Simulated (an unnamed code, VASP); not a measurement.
One calculation of Li2O, two programs

```
CELL_PARAMETERS angstrom
0.00000 2.35747 2.35747
2.35747 0.00000 2.35747
2.35747 2.35747 0.00000
ATOMIC_POSITIONS crystal
O 0.00000 0.00000 0.00000
Li 0.25000 0.25000 0.25000
Li 0.75000 0.75000 0.75000
```

Alike in both runs: task single point; functional PBEsol; k mesh 10 × 10 × 10; occupations fermi-dirac, width 0.05 eV; no spin polarisation.

|  | VASP | unnamed code |
| --- | --- | --- |
| version | VASP 6.6.1 | unnamed code |
| potentials or method | VASP PAW PBE potentials, release 64 (O, Li_sv) | unnamed-code PAW |
| plane-wave cutoff (eV) | 750 | 420 |
| valence electrons in the cell | 12 | 12 |

VASP gave:

```
gap on the k mesh at the Fermi level (eV) : 4.71
least direct gap on the mesh (eV)         : 4.72
pressure (GPa)                            : -6.1
```

Problem. Estimate the unnamed code's values.

Solution. gap on the k mesh at the Fermi level (eV): 4.72; least direct gap on the mesh (eV): 4.72; pressure (GPa): -6.1.

VASP's potentials were made for PBE, not for PBEsol. With one functional, cell and mesh, what is left measures potentials, basis and numerics.

Time and hardware:

- unnamed code: 0.59 s of wall time on 2 threads of an Arm Neoverse V2, started by `dft run input.yaml --threads 2 --pin off --max-ram 5632MiB --backend cpu --events-out ev --progress --plain --runs-dir out`.

Each time is that of a single run on a host shared with other jobs, which can slow it. A run may also have computed things that aren't shown. The unnamed code was a development build.
